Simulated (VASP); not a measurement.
Here is a VASP 6.6.1 calculation.

Contents of INCAR:

```
  ALGO = Normal
  EDIFF = 1E-6
  ENCUT = 500
  GGA_COMPAT = False
  ISIF = 2
  ISMEAR = 0
  LASPH = True
  LCHARG = True
  LELF = True
  LREAL = False
  LVHAR = True
  LWAVE = False
  NBANDS = 28
  NELM = 120
  PREC = Accurate
  SIGMA = 0.15
```

KPOINTS

```
k-points
0
Gamma
  12 12 4
```

File POSCAR:

```
Pt
1.0
    2.7566127669      0.1986193631     -0.1196003514
   -1.2062969693      2.0529118215     -0.0307220279
   -0.4132337699     -0.3611501798     10.7868783957
Pt
4
Direct
    0.6354342666      0.2680341241      0.3800404941
    0.6981773370      0.3834664160      0.8711156738
    0.3671538766      0.6993183782      0.1076621119
    0.2992345197      0.6491810818      0.6411817202
```

Potentials or basis: VASP PAW LDA potentials, release 64 (Pt).

Run with:

```sh
$ cat potpaw_LDA.64/Pt/POTCAR > POTCAR
$ mpirun -np 1 vasp_std > vasp.out
```

Q: Predict the largest force.

A: 0.532 eV/Å.

Q: Estimate the band gap on the k mesh.

A: Zero (bands 20 and 21 overlap by 2.16 eV).

Q: What does it give for the pressure?

A: 12.6 GPa.

Forces on the atoms (eV/Å):
```
Pt   0.009 -0.051  0.008
Pt   0.022 -0.016  0.234
Pt  -0.002  0.092  0.289
Pt  -0.029 -0.025 -0.531
```

Caveat: the cell differs from its parent crystal (atoms moved at random and the cell strained at random); the stress differs along the axes, from -19 to 50 GPa; spin-orbit coupling is left out, which moves the levels of the heavy elements.

Time and hardware: the LDA single point behind this (4 atoms in its input) took 13 min of wall time on one MPI rank of virtual AMD Turin. The host was shared with other jobs.
